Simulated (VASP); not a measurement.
# CdTe in VASP: further runs

The runs below take CdTe through single point, with PBE+D3(BJ).

Everything below comes from runs of VASP 6.6.1. Logs are shortened: lines on timing, memory, paths and dates and some standing lists are left out, and cuts for length are marked.

## 1. The cell of the first run

The cell holds a slab with vacuum, 2 atoms: a = 4.599 Å, b = 4.599 Å, c = 28.000 Å, α = 90.00°, β = 90.00°, γ = 120.00°.

## 2. Single point, PBE+D3(BJ)

INCAR reads:

```
SYSTEM = CdTe
ALGO = Normal
DIPOL = 0.5 0.5 0.500
EDIFF = 1E-6
ENCUT = 400
GGA = PE
GGA_COMPAT = .False.
IDIPOL = 3
ISIF = 2
ISMEAR = 0
IVDW = 12
LASPH = .True.
LCHARG = .False.
LDIPOL = .True.
LREAL = .False.
LWAVE = .False.
NBANDS = 16
NELM = 120
NELMDL = -8
PREC = Accurate
SIGMA = 0.02
```

KPOINTS reads:

```
k-points
0
Gamma
  9 9 1
  0 0 0
```

POSCAR reads:

```
CdTe
1.0
    4.5990000000      0.0000000000      0.0000000000
   -2.2995000000      3.9828508320      0.0000000000
    0.0000000000      0.0000000000     28.0000000000
Cd Te
1 1
Direct
    0.3333333333      0.6666666667      0.5101964286
    0.6666666667      0.3333333333      0.4898035714
```

Potentials or basis: VASP PAW PBE potentials, release 64 (Cd, Te).

Command:

```sh
$ cat potpaw_PBE.64/Cd/POTCAR potpaw_PBE.64/Te/POTCAR > POTCAR
$ mpirun -np 1 vasp_std > vasp.out
```

OUTCAR:

```text
SYSTEM = CdTe
   EDIFF = 1E-6
   ENCUT = 400
   GGA = PE
   ISIF = 2
   ISMEAR = 0
   IVDW = 12
   LASPH = .True.
   LREAL = .False.
   NELM = 120
   NELMDL = -8
   PREC = Accurate
 IVDW          = 12

 ion  position               nearest neighbor table
   1  0.333  0.667  0.510-   2 2.72   2 2.72   2 2.72
   2  0.667  0.333  0.490-   1 2.72   1 2.72   1 2.72

  LATTYP: Found a hexagonal cell.
 ALAT       =     4.5990000000
 C/A-ratio  =     6.0882800609

  Lattice vectors:

 A1 = (   4.5990000000,   0.0000000000,   0.0000000000)
 A2 = (  -2.2995000000,   3.9828508320,   0.0000000000)
 A3 = (   0.0000000000,   0.0000000000,  28.0000000000)

Analysis of symmetry for initial positions (statically):
=====================================================================
 Subroutine PRICEL returns:
 Original cell was already a primitive cell.

 Routine SETGRP: Setting up the symmetry group for a
 hexagonal supercell.

 Subroutine GETGRP returns: Found  6 space group operations
 (whereof  6 operations were pure point group operations)
 out of a pool of 24 trial point group operations.

The static configuration has the point symmetry C_3v.

Analysis of symmetry for dynamics (positions and initial velocities):
=====================================================================
 Subroutine PRICEL returns:
 Original cell was already a primitive cell.

 Routine SETGRP: Setting up the symmetry group for a
 hexagonal supercell.

 Subroutine GETGRP returns: Found  6 space group operations
 (whereof  6 operations were pure point group operations)
 out of a pool of 24 trial point group operations.

The dynamic configuration has the point symmetry C_3v.

 Subroutine INISYM returns: Found  6 space group operations
 (whereof  6 operations are pure point group operations),
 and found     1 'primitive' translations

----------------------------------------------------------------------------------------

                                     Primitive cell

  volume of cell :     512.8797

  direct lattice vectors                    reciprocal lattice vectors
     4.599000000  0.000000000  0.000000000     0.217438574  0.125538219  0.000000000
    -2.299500000  3.982850832  0.000000000     0.000000000  0.251076438  0.000000000
     0.000000000  0.000000000 28.000000000     0.000000000  0.000000000  0.035714286

  length of vectors
     4.599000000  4.599000000 28.000000000     0.251076438  0.251076438  0.035714286

  position of ions in fractional coordinates (direct lattice)
     0.333333333  0.666666667  0.510196429
     0.666666667  0.333333333  0.489803571

  ion indices of the primitive-cell ions
   primitive index   ion index
                 1           1
                 2           2

----------------------------------------------------------------------------------------

 KPOINTS: k-points

Automatic generation of k-mesh.
 Grid dimensions read from file:
 generate k-points for:    9    9    1

 Generating k-lattice:

  Cartesian coordinates                     Fractional coordinates (reciprocal lattice)
     0.024159842  0.013948691  0.000000000     0.111111111  0.000000000  0.000000000
     0.000000000  0.027897382  0.000000000     0.000000000  0.111111111  0.000000000
     0.000000000  0.000000000  0.035714286     0.000000000  0.000000000  1.000000000

  Length of vectors
     0.027897382  0.027897382  0.035714286

  Shift w.r.t. Gamma in fractional coordinates (k-lattice)
     0.000000000  0.000000000  0.000000000

 Subroutine IBZKPT returns following result:
 ===========================================

 Found     12 irreducible k-points:

 Following reciprocal coordinates:
            Coordinates               Weight
  0.000000  0.000000  0.000000      1.000000
  0.111111  0.000000  0.000000      6.000000
  0.222222 -0.000000  0.000000      6.000000
  0.333333  0.000000  0.000000      6.000000
  0.444444 -0.000000  0.000000      6.000000
  0.111111  0.111111  0.000000      6.000000
  0.222222  0.111111  0.000000     12.000000
  0.333333  0.111111  0.000000     12.000000
  0.444444  0.111111  0.000000      6.000000
  0.222222  0.222222  0.000000      6.000000
  0.333333  0.222222  0.000000     12.000000
  0.333333  0.333333  0.000000      2.000000
   k-points           NKPTS =     12   k-points in BZ     NKDIM =     12   number of bands    NBANDS=     16
   number of dos      NEDOS =    301   number of ions     NIONS =      2
   total plane-waves  NPLWV = 172800
   dimension x,y,z NGX =    30 NGY =   30 NGZ =  192
   dimension x,y,z NGXF=    60 NGYF=   60 NGZF=  384
   ions per type =               1   1
   NGX,Y,Z   is equivalent  to a cutoff of  10.84, 10.84, 11.40 a.u.
   NGXF,Y,Z  is equivalent  to a cutoff of  21.69, 21.69, 22.80 a.u.
 SYSTEM =  CdTe
   PREC   = accura    normal or accurate (medium, high low for compatibility)
   ISTART =      0    job   : 0-new  1-cont  2-samecut
   ICHARG =      2    charge: 1-file 2-atom 10-const
   ISPIN  =      1    spin polarized calculation?
   LNONCOLLINEAR =      F non collinear calculations
   LSORBIT =      F    spin-orbit coupling
   LASPH  =      T    aspherical Exc in radial PAW
   ENCUT  =  400.0 eV  29.40 Ry    5.42 a.u.   7.50  7.50 45.66*2*pi/ulx,y,z
   NELM   =    120;   NELMIN=  2; NELMDL= -8     # of ELM steps
   EDIFF  = 0.1E-05   stopping-criterion for ELM
   LREAL  =      F    real-space projection
   EDIFFG = 0.1E-04   stopping-criterion for IOM
   NSW    =      0    number of steps for IOM
   IBRION =     -1    ionic relax: 0-MD 1-quasi-New 2-CG
   NFREE  =      0    steps in history (QN), initial steepest desc. (CG)
   ISIF   =      2    stress and relaxation
   ISYM   =      2    0-nonsym 1-usesym 2-fastsym
   POTIM  = 0.5000    time-step for ionic-motion
   TEBEG  =    0.0;   TEEND  =   0.0 temperature during run
   PSTRESS=    0.0 pullay stress
   NELECT =      18.0000    total number of electrons
   NUPDOWN=      -1.0000    fix difference up-down
   EMIN   =  10.00;   EMAX   =-10.00  energy-range for DOS
   EFERMI =   0.00;   METHOD = LEGACY
   ISMEAR =     0;   SIGMA  =   0.02  broadening in eV -4-tet -1-fermi 0-gaus
   EFERMI_NEDOS =   21; number of points for ismear=-14 and -15
   IALGO  =     38    algorithm
   IMIX   =      4    mixing-type and parameters
     AMIX     =   0.40;   BMIX     =  1.00
     AMIX_MAG =   1.60;   BMIX_MAG =  1.00
  volume/ion in A,a.u.               =     256.44      1730.54
  Fermi-wavevector in a.u.,A,eV,Ry     =   0.535995  1.012883  3.908822  0.287290
  Thomas-Fermi vector in A             =   1.561112
   LORBIT       =      0    0 simple, 1 ext, 2 COOP (PROOUT), +10 PAW based schemes
   GGA     = PE    functional components
   LHFCALC =     F    Hartree Fock is set to
   AEXX    =    0.0000 exact exchange contribution
   IVDW    =    12    specifies the selected vdW correction
   LEPSILON=     F    determine dielectric tensor
   LRPA    =     F    only Hartree local field effects (RPA)
 non-spin polarized calculation
 Gauss-broadening in eV      SIGMA  =   0.02
  energy-cutoff  :      400.00
  volume of cell :      512.88
 maximum number of plane-waves:      9395
 NGX is ok and might be reduce to    30
   NGX = 15   NGY = 15   NGZ = 91

 dipolmoment           0.000000      0.000000      0.000001 electrons x Angstroem

 number of electron      17.9999998 magnetization

 dipolmoment           0.000000      0.000000     -0.083591 electrons x Angstroem

 Free energy of the ion-electron system (eV)
  ---------------------------------------------------
  ext. energy  EPLUGINS =         0.00000000
  ---------------------------------------------------
  free energy    TOTEN  =        -4.28071588 eV

  energy without entropy =       -4.28071588  energy(sigma->0) =       -4.28071588

 E-fermi :  -4.1949     XC(G=0):  -1.5734

 val. band max:       -4.2852829998   @ k =   0.0000   0.0000   0.0000
 cond. band min:      -2.8603327110   @ k =   0.0000   0.0000   0.0000
 fundamental gap:      1.4249502888
 Fermi energy:        -4.1949325482

 k-point     1 :       0.0000    0.0000    0.0000
  band No.  band energies     occupation
      1     -14.8711      2.00000
      2     -12.4454      2.00000
      3     -12.4454      2.00000
      4     -12.1460      2.00000
      5     -12.1460      2.00000
      6     -11.9755      2.00000
[... 8 lines left out ...]
     15       1.1117      0.00000
     16       1.2686      0.00000

 k-point     2 :       0.1111    0.0000    0.0000
  band No.  band energies     occupation
      1     -14.8346      2.00000
      2     -12.4297      2.00000
      3     -12.4283      2.00000
      4     -12.1533      2.00000
      5     -12.1463      2.00000
      6     -11.9560      2.00000
[... 8 lines left out ...]
     15       1.3501      0.00000
     16       1.4508      0.00000

 k-point     3 :       0.2222   -0.0000    0.0000
  band No.  band energies     occupation
      1     -14.7426      2.00000
      2     -12.3898      2.00000
      3     -12.3764      2.00000
      4     -12.1691      2.00000
      5     -12.1465      2.00000
      6     -11.8967      2.00000
[... 8 lines left out ...]
     15       1.6670      0.00000
     16       2.0749      0.00000

 k-point     4 :       0.3333    0.0000    0.0000
  band No.  band energies     occupation
      1     -14.6400      2.00000
      2     -12.3442      2.00000
      3     -12.3076      2.00000
      4     -12.1818      2.00000
      5     -12.1448      2.00000
      6     -11.7936      2.00000
[... 8 lines left out ...]
     15       2.4857      0.00000
     16       2.6225      0.00000
[... 96 lines left out ...]
 k-point    10 :       0.2222    0.2222    0.0000
  band No.  band energies     occupation
      1     -14.5963      2.00000
      2     -12.3343      2.00000
      3     -12.2746      2.00000
      4     -12.1864      2.00000
      5     -12.1486      2.00000
      6     -11.7169      2.00000
[... 8 lines left out ...]
     15       2.2129      0.00000
     16       2.5402      0.00000

 k-point    11 :       0.3333    0.2222    0.0000
  band No.  band energies     occupation
      1     -14.5476      2.00000
      2     -12.3063      2.00000
      3     -12.2534      2.00000
      4     -12.1865      2.00000
      5     -12.1544      2.00000
      6     -11.6057      2.00000
[... 8 lines left out ...]
     15       2.8947      0.00000
     16       3.2108      0.00000

 k-point    12 :       0.3333    0.3333    0.0000
  band No.  band energies     occupation
      1     -14.5310      2.00000
      2     -12.2949      2.00000
      3     -12.2487      2.00000
      4     -12.1853      2.00000
      5     -12.1629      2.00000
      6     -11.5561      2.00000
[... 8 lines left out ...]
     15       3.2640      0.00000
     16       3.3853      0.00000

------------------------ aborting loop because EDIFF is reached ----------------------------------------

 vacuum level on the upper side and lower side of the slab       (xc-potential included)        -0.410         0.399

 Edisp (eV)   -0.31557

 E8    (eV) :    -0.1518

  FORCE on cell =-STRESS in cart. coord.  units (eV):
  Direction    XX          YY          ZZ          XY          YZ          ZX
  --------------------------------------------------------------------------------------
  -------------------------------------------------------------------------------------
  Total       0.94404     0.94404    -0.08118     0.00000     0.00000     0.00000
  in kB       2.94908     2.94908    -0.25358     0.00000     0.00000     0.00000
  external pressure =        1.88 kB  Pullay stress =        0.00 kB

 VOLUME and BASIS-vectors are now :
 -----------------------------------------------------------------------------
  energy-cutoff  :      400.00
  volume of cell :      512.88
      direct lattice vectors                 reciprocal lattice vectors
     4.599000000  0.000000000  0.000000000     0.217438574  0.125538219  0.000000000
    -2.299500000  3.982850832  0.000000000     0.000000000  0.251076438  0.000000000
     0.000000000  0.000000000 28.000000000     0.000000000  0.000000000  0.035714286

 POSITION                                       TOTAL-FORCE (eV/Angst)
 -----------------------------------------------------------------------------------
     -0.00000      2.65523     14.28550         0.000000      0.000000      0.086195
      2.29950      1.32762     13.71450        -0.000000      0.000000     -0.086195
 -----------------------------------------------------------------------------------
    total drift:                                0.000000     -0.000000     -0.000846

  FREE ENERGIE OF THE ION-ELECTRON SYSTEM (eV)
  ---------------------------------------------------
  free  energy   TOTEN  =        -4.5962853023 eV

  energy  without entropy=       -4.5962853023  energy(sigma->0) =       -4.59628530

 vacuum level on the upper side and lower side of the slab         0.548         1.373
```

Run time: 1.8 min. Hardware: 1 thread of Intel Xeon 8481C, shared host; peak memory 0.43 GiB.

What came out:

```yaml
Free_energy: -4.5963 eV
Largest_force: 0.086 eV/Å
Band_gap_on_the_k_mesh: 1.43 eV
Dispersion_energy_per_atom: -0.158 eV
```

Forces on the atoms (eV/Å):
```
Cd   0.000  0.000  0.086
Te   0.000  0.000 -0.086
```

Caveat: spin-orbit coupling is left out, which moves the levels of the heavy elements.

(Continued in part 2 of 2.)
